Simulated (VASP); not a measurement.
# HfN (Pm-3m) in VASP: single point with r2SCAN

Aim: the single point of HfN with r2SCAN.

All numbers are computed with VASP 6.6.1; they aren't measurements. Logs are shortened: lines on timing, memory, paths and dates and some standing lists are left out, and cuts for length are marked.

## Step 1: The cell of the first run

The structure is cubic, space group Pm-3m (No. 221). The conventional cell has a = 2.825 Å, b = 2.825 Å, c = 2.825 Å, α = 90.00°, β = 90.00°, γ = 90.00°. Hf (site symmetry m-3m) has 8 N at 2.45 Å and 6 Hf at 2.83 Å within 3.2 Å. N (site symmetry m-3m) has 8 Hf at 2.45 Å and 6 N at 2.83 Å within 3.2 Å.

## Step 2: Single point, r2SCAN, non-collinear spin, zero start, spin-orbit coupling

Contents of POSCAR:

```
HfN
1.0
    2.8250300000      0.0000000000      0.0000000000
    0.0000000000      2.8250300000      0.0000000000
    0.0000000000      0.0000000000      2.8250300000
Hf N
1 1
Direct
    0.5000000000      0.5000000000      0.5000000000
    0.0000000000      0.0000000000      0.0000000000
```

Contents of INCAR.step1:

```
SYSTEM = HfN
ALGO = Normal ; EDIFF = 1E-5
ENCUT = 660 ; GGA = PE
GGA_COMPAT = .False. ; ISMEAR = -1
LASPH = .True. ; LCHARG = .False.
LMAXMIX = 4 ; LREAL = .False.
LSORBIT = .True. ; LWAVE = .True.
MAGMOM = 0 0 0 0 0 0 ; NBANDS = 27
NELM = 200 ; PREC = Accurate
SIGMA = 0.05
```

Contents of INCAR.step2:

```
SYSTEM = HfN
ALGO = Normal ; EDIFF = 1E-6
ENCUT = 660 ; GGA_COMPAT = .False.
ISIF = 2 ; ISMEAR = -1
ISTART = 1 ; LASPH = .True.
LCHARG = .False. ; LMAXMIX = 4
LMIXTAU = .True. ; LORBIT = 11
LORBMOM = .True. ; LREAL = .False.
LSORBIT = .True. ; LWAVE = .False.
MAGMOM = 0 0 0 0 0 0 ; METAGGA = R2SCAN
NBANDS = 27 ; NELM = 200
PREC = Accurate ; SIGMA = 0.05
```

Contents of KPOINTS:

```
k-points
0
Gamma
  9 9 9
  0 0 0
```

Potentials or basis: VASP PAW PBE potentials, release 64 (Hf_pv, N).

Started as:

```bash
> cat potpaw_PBE.64/Hf_pv/POTCAR potpaw_PBE.64/N/POTCAR > POTCAR
> cp INCAR.step1 INCAR
> mpirun -np 1 vasp_ncl > vasp.out
> cp INCAR.step2 INCAR
> mpirun -np 1 vasp_ncl > vasp.out
```

OUTCAR:

```text
SYSTEM = HfN
   EDIFF = 1E-6
   ENCUT = 660
   ISIF = 2
   ISMEAR = -1
   ISTART = 1
   LASPH = .True.
   LORBIT = 11
   LREAL = .False.
   LSORBIT = .True.
   METAGGA = R2SCAN
   NELM = 200
   PREC = Accurate

 ion  position               nearest neighbor table
   1  0.500  0.500  0.500-   2 2.45   2 2.45   2 2.45   2 2.45   2 2.45   2 2.45   2 2.45   2 2.45

   2  0.000  0.000  0.000-   1 2.45   1 2.45   1 2.45   1 2.45   1 2.45   1 2.45   1 2.45   1 2.45

  LATTYP: Found a simple cubic cell.
 ALAT       =     2.8250300000

  Lattice vectors:

 A1 = (   2.8250300000,   0.0000000000,   0.0000000000)
 A2 = (   0.0000000000,   2.8250300000,   0.0000000000)
 A3 = (   0.0000000000,   0.0000000000,   2.8250300000)

Analysis of symmetry for initial positions (statically):
=====================================================================
 Subroutine PRICEL returns:
 Original cell was already a primitive cell.

 Routine SETGRP: Setting up the symmetry group for a
 simple cubic supercell.

 Subroutine GETGRP returns: Found 48 space group operations
 (whereof 48 operations were pure point group operations)
 out of a pool of 48 trial point group operations.

The static configuration has the point symmetry O_h .

Analysis of symmetry for dynamics (positions and initial velocities):
=====================================================================
 Subroutine PRICEL returns:
 Original cell was already a primitive cell.

 Routine SETGRP: Setting up the symmetry group for a
 simple cubic supercell.

 Subroutine GETGRP returns: Found 48 space group operations
 (whereof 48 operations were pure point group operations)
 out of a pool of 48 trial point group operations.

The dynamic configuration has the point symmetry O_h .

Analysis of structural, dynamic, and magnetic symmetry:
=====================================================================
 Subroutine PRICEL returns:
 Original cell was already a primitive cell.

 Routine SETGRP: Setting up the symmetry group for a
 simple cubic supercell.

 Subroutine GETGRP returns: Found 48 space group operations
 (whereof 48 operations were pure point group operations)
 out of a pool of 48 trial point group operations.

The overall configuration has the point symmetry O_h .

 Subroutine INISYM returns: Found 48 space group operations
 (whereof 48 operations are pure point group operations),
 and found     1 'primitive' translations

----------------------------------------------------------------------------------------

                                     Primitive cell

  volume of cell :      22.5460

  direct lattice vectors                    reciprocal lattice vectors
     2.825030000  0.000000000  0.000000000     0.353978542  0.000000000  0.000000000
     0.000000000  2.825030000  0.000000000     0.000000000  0.353978542  0.000000000
     0.000000000  0.000000000  2.825030000     0.000000000  0.000000000  0.353978542

  length of vectors
     2.825030000  2.825030000  2.825030000     0.353978542  0.353978542  0.353978542

  position of ions in fractional coordinates (direct lattice)
     0.500000000  0.500000000  0.500000000
     0.000000000  0.000000000  0.000000000

  ion indices of the primitive-cell ions
   primitive index   ion index
                 1           1
                 2           2

----------------------------------------------------------------------------------------

 KPOINTS: k-points

Automatic generation of k-mesh.
 Grid dimensions read from file:
 generate k-points for:    9    9    9

 Generating k-lattice:

  Cartesian coordinates                     Fractional coordinates (reciprocal lattice)
     0.039330949  0.000000000  0.000000000     0.111111111  0.000000000  0.000000000
[... 99 lines left out ...]

 number of electron      15.0000000 magnetization       0.0000000      0.0000000      0.0000000

 number of electron      15.0000000 magnetization      -0.0000000      0.0000000     -0.0000000

 Free energy of the ion-electron system (eV)
  ---------------------------------------------------
  ext. energy  EPLUGINS =         0.00000000
  ---------------------------------------------------
  free energy    TOTEN  =       -56.79418930 eV

  energy without entropy =      -56.78377445  energy(sigma->0) =      -56.78898187

 E-fermi :   7.4061     XC(G=0): -13.7740

 val. band max:        7.3741247851   @ k =   0.1111   0.1111   0.0000
 cond. band min:       7.4814560931   @ k =   0.4444   0.3333   0.1111
 fundamental gap:      0.1073313080
 Fermi energy:         7.4060623978

 k-point     1 :       0.0000    0.0000    0.0000
  band No.  band energies     occupation
      1     -28.9720      1.00000
      2     -28.9720      1.00000
      3     -21.8068      1.00000
      4     -21.8068      1.00000
      5     -21.8068      1.00000
      6     -21.8068      1.00000
[... 709 lines left out ...]
     26      18.6989      0.00000
     27      19.1856      0.00000

 [... further k-points ...]

------------------------ aborting loop because EDIFF is reached ----------------------------------------

  FORCE on cell =-STRESS in cart. coord.  units (eV):
  Direction    XX          YY          ZZ          XY          YZ          ZX
  --------------------------------------------------------------------------------------
  -------------------------------------------------------------------------------------
  Total       -1.1064606     -1.1064606     -1.1064606      0.0000000      0.0000000     -0.0000000
  in kB      -78.6280189    -78.6280189    -78.6280189      0.0000000      0.0000000     -0.0000000
  external PRESSURE =     -78.6280189 kB  Pullay stress =       0.0000000 kB

 VOLUME and BASIS-vectors are now :
 -----------------------------------------------------------------------------
  energy-cutoff  :      660.00
  volume of cell :       22.55
      direct lattice vectors                 reciprocal lattice vectors
     2.825030000  0.000000000  0.000000000     0.353978542  0.000000000  0.000000000
     0.000000000  2.825030000  0.000000000     0.000000000  0.353978542  0.000000000
     0.000000000  0.000000000  2.825030000     0.000000000  0.000000000  0.353978542

 POSITION                                       TOTAL-FORCE (eV/Angst)
 -----------------------------------------------------------------------------------
      1.41251      1.41251      1.41251         0.000000      0.000000      0.000000
      0.00000      0.00000      0.00000         0.000000      0.000000      0.000000
 -----------------------------------------------------------------------------------
    total drift:                                0.000000     -0.000000     -0.000000

  FREE ENERGIE OF THE ION-ELECTRON SYSTEM (eV)
  ---------------------------------------------------
  free  energy   TOTEN  =       -56.7941892973 eV

  energy  without entropy=      -56.7837744477  energy(sigma->0) =      -56.78898187

 orbital moment (x)

 # of ion     p       d       tot
 ----------------------------------------
  1         0.000  -0.000  -0.000
  2        -0.000   0.000  -0.000
 ----------------------------------------
            0.000  -0.000  -0.000

 orbital moment (y)

 # of ion     p       d       tot
 ----------------------------------------
  1        -0.000   0.000  -0.000
  2        -0.000   0.000  -0.000
 ----------------------------------------
           -0.000   0.000  -0.000

 orbital moment (z)

 # of ion     p       d       tot
 ----------------------------------------
  1         0.000   0.000   0.000
  2         0.000   0.000   0.000
 ----------------------------------------
            0.000   0.000   0.000

 Spin-Orbit-Coupling matrix elements

 Ion:    1  E_soc:     -1.2773291
 l=   1
     0.0000000    -0.2054865    -0.2054865
    -0.2054865     0.0000000    -0.2054865
    -0.2054865    -0.2054865     0.0000000
 l=   2
     0.0000000    -0.0008326     0.0000000    -0.0008326    -0.0065690
    -0.0008326     0.0000000    -0.0049268    -0.0008326    -0.0016423
     0.0000000    -0.0049268     0.0000000    -0.0049268     0.0000000
    -0.0008326    -0.0008326    -0.0049268     0.0000000    -0.0016423
    -0.0065690    -0.0016423     0.0000000    -0.0016423     0.0000000
 l=   3
     0.0000000     0.0000000     0.0000000     0.0000000     0.0000000     0.0000000     0.0000000
     0.0000000     0.0000000     0.0000000     0.0000000     0.0000000     0.0000000     0.0000000
     0.0000000     0.0000000     0.0000000     0.0000000     0.0000000     0.0000000     0.0000000
     0.0000000     0.0000000     0.0000000     0.0000000     0.0000000     0.0000000     0.0000000
     0.0000000     0.0000000     0.0000000     0.0000000     0.0000000     0.0000000     0.0000000
     0.0000000     0.0000000     0.0000000     0.0000000     0.0000000     0.0000000     0.0000000
     0.0000000     0.0000000     0.0000000     0.0000000     0.0000000     0.0000000     0.0000000

 Ion:    2  E_soc:     -0.0003020
 l=   1
     0.0000000    -0.0000503    -0.0000503
    -0.0000503     0.0000000    -0.0000503
    -0.0000503    -0.0000503     0.0000000
 l=   2
     0.0000000     0.0000000     0.0000000     0.0000000     0.0000000
     0.0000000     0.0000000     0.0000000     0.0000000     0.0000000
     0.0000000     0.0000000     0.0000000     0.0000000     0.0000000
     0.0000000     0.0000000     0.0000000     0.0000000     0.0000000
     0.0000000     0.0000000     0.0000000     0.0000000     0.0000000
 l=   3
     0.0000000     0.0000000     0.0000000     0.0000000     0.0000000     0.0000000     0.0000000
     0.0000000     0.0000000     0.0000000     0.0000000     0.0000000     0.0000000     0.0000000
     0.0000000     0.0000000     0.0000000     0.0000000     0.0000000     0.0000000     0.0000000
     0.0000000     0.0000000     0.0000000     0.0000000     0.0000000     0.0000000     0.0000000
     0.0000000     0.0000000     0.0000000     0.0000000     0.0000000     0.0000000     0.0000000
     0.0000000     0.0000000     0.0000000     0.0000000     0.0000000     0.0000000     0.0000000
     0.0000000     0.0000000     0.0000000     0.0000000     0.0000000     0.0000000     0.0000000

 total charge

# of ion       s       p       d       tot
------------------------------------------
    1        0.306   6.496   1.783   8.585
    2        1.237   2.454   0.000   3.692
--------------------------------------------------
tot          1.543   8.951   1.783  12.277

 magnetization (x)

# of ion       s       p       d       tot
------------------------------------------
    1       -0.000  -0.000   0.000  -0.000
    2        0.000  -0.000   0.000  -0.000
--------------------------------------------------
tot         -0.000  -0.000   0.000  -0.000

 magnetization (y)

# of ion       s       p       d       tot
------------------------------------------
    1        0.000   0.000   0.000   0.000
    2       -0.000  -0.000   0.000  -0.000
--------------------------------------------------
tot         -0.000  -0.000   0.000   0.000

 magnetization (z)

# of ion       s       p       d       tot
------------------------------------------
    1       -0.000  -0.000   0.000   0.000
    2        0.000  -0.000   0.000  -0.000
--------------------------------------------------
tot         -0.000  -0.000   0.000   0.000
```

It took 4.6 min on 1 thread of Intel Xeon 8481C, shared host; peak memory 0.24 GiB.

Results:

* Free energy: -56.7942 eV
* Pressure: -7.9 GPa
* Net moment: 0.00 μB per cell
* Valence electrons inside the program's atomic spheres: Hf 8.59; N 3.69

Moments on the atoms (μB; x, y, z):
```
Hf  0.00 0.00 0.00
N   0.00 0.00 0.00
```

Caveat: the cell stands under tension; the PAW data sets were made with another functional, which shifts forces and pressure a little.
